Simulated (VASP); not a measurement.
The system is N, in a box.

```
CELL_PARAMETERS angstrom
10.50000 0.00000 0.00000
0.00000 11.00000 0.00000
0.00000 0.00000 11.50000
ATOMIC_POSITIONS crystal
N 0.50000 0.50455 0.50000
```

Base run:

| Item | Value |
| --- | --- |
| Program | VASP 6.6.1 |
| Functional | revPBE |
| Dispersion | D3(BJ) |
| Potentials or basis | VASP PAW PBE potentials, release 64 (N) |
| Cutoff | 520 eV |
| k mesh | 1 × 1 × 1 |
| Occupations | gaussian, width 0.005 eV |
| Spin | collinear spin, ferromagnetic start |
| Starting moments | [3.1] μB |

Its results: gap between the frontier levels 4.22 eV; net moment 3.00 μB per cell; site moments N +1.95 μB.

Question: The run is repeated on the same cell with these changes: functional from revPBE to HSE06; further incar settings from ALGO = Normal; EDIFF = 1e-06; NBANDS = 12; NELMDL = -8 to ALGO = Normal; EDIFF = 1e-06; NBANDS = 12. What comes out?

Answer: Gap between the frontier levels 7.05 eV; net moment 3.00 μB per cell; site moments N +1.96 μB.

Wall-clock times: revPBE+D3(BJ) single point, 6.5 min on one MPI rank of Intel Xeon (Emerald Rapids); HSE06+D3(BJ) single point, 15 min on one MPI rank of Intel Xeon 8481C. Launch command: `mpirun -np 1 vasp_gam > vasp.out`. Each time covers all that its run computed. The hosts were shared, so the times are rough.
